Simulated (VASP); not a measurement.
## GaSi2S2: relaxation of cell and atoms with PBE

Crystal: GaSi2S2.

```
CELL_PARAMETERS angstrom
4.16644 0.00000 0.00000
-2.08322 3.60824 0.00000
0.00000 0.00000 7.86594
ATOMIC_POSITIONS crystal
Ga 0.00000 0.00000 0.00000
Si 0.33333 0.66667 0.88701
Si 0.33333 0.66667 0.11299
S 0.66667 0.33333 0.78855
S 0.66667 0.33333 0.21145
```

The cell was generated, and may not be a known phase.

| Item | Value |
| --- | --- |
| Program | VASP 6.6.1 |
| Task | relaxation of cell and atoms |
| Functional | PBE |
| Potentials or basis | VASP PAW PBE potentials, release 64 (Ga_d, Si, S) |
| Cutoff | 500 eV |
| k mesh | 5 × 5 × 2 |
| Occupations | gaussian, width 0.2 eV |
| Spin | no spin polarisation |
| Dipole correction | no |
| Further INCAR settings | ALGO = Normal; EDIFF = 1e-07; IBRION = 2; EDIFFG = -0.08; NSW = 36; ISIF = 3 |

The relaxed volume is 25.18 Å³/atom. The relaxed cell is a = 4.174 Å, b = 4.174 Å, c = 8.347 Å, α = 90.00°, β = 90.00°, γ = 120.00° and the space group after relaxing (to 0.1 Å) is P-6m2 (No. 187). The energy gained by relaxing is 657.8 meV/atom and the ionic steps are 11. The pressure after relaxing is 0.0 GPa and the largest force after relaxing is 0.079 eV/Å. The band gap on the k mesh is zero (an odd number of electrons rules out a gap without spin polarisation).

Forces in eV/Å, atoms in the order of the input:
```
Ga   0.000  0.000  0.000
Si   0.000  0.000  0.048
Si   0.000  0.000 -0.048
S    0.000  0.000 -0.079
S    0.000  0.000  0.079
```

Stress tensor (GPa, compression positive):
```
-0.02  0.00  0.00
 0.00 -0.02  0.00
 0.00  0.00  0.16
```

Step by step:
```
step  energy change (eV)  largest force (eV/Å)  pressure (GPa)  volume (Å³)
   1              0.0000               15.7005           12.64       118.25
   2             -2.1778                0.5337            0.84       149.25
   3             -2.2404                0.5314            0.85       147.89
   4             -2.2971                0.5179            0.87       146.62
   5             -3.0096                0.5229            0.84       132.63
   6             -3.2751                0.2953            0.38       125.49
   7             -3.1771                1.2594            1.82       121.88
   8             -3.2820                0.1890            0.49       124.92
   9             -3.2842                0.1626            0.65       124.34
  10             -3.2843                0.1549            0.61       124.46
  11             -3.2890                0.0786            0.04       125.92
```

Final structure:
```
Ga Si S
1.0
     4.17359    0.00000    0.00000
    -2.08679    3.61443    0.00000
     0.00000    0.00000    8.34747
Ga Si S
1 2 2
Direct
  0.00000 0.00000 0.00000
  0.33333 0.66667 0.85409
  0.33333 0.66667 0.14591
  0.66667 0.33333 0.78597
  0.66667 0.33333 0.21403
```

Levels at points of the mesh, in eV from the Fermi level:
```csv
k point,band 12,band 13,band 14,band 15,band 16,band 17,band 18,band 19,band 20
"(0.00, 0.00, 0.00)",-3.73,-3.73,-3.33,-2.12,-1.37,-1.37,-0.51,-0.02,1.73
"(0.00, 0.00, 0.50)",-3.74,-3.74,-3.20,-2.38,-1.37,-1.37,-0.41,0.02,1.72
```

It took 4.6 min on 1 thread of Intel Xeon 8481C, with other jobs on the host, peak memory 0.24 GiB.

Caveat: the k points lie up to 0.38 Å⁻¹ apart in the final cell, too coarse for converged energies and pressures of a metal; this functional lacks dispersion, which binds layers or chains, so the pressure and a relaxed spacing across them are unreliable; an odd number of electrons without spin polarisation forces a metal; a magnetic or distorted state may lie lower; the relaxation stopped at a loose force limit of 0.08 eV/Å, so its end isn't a converged minimum.
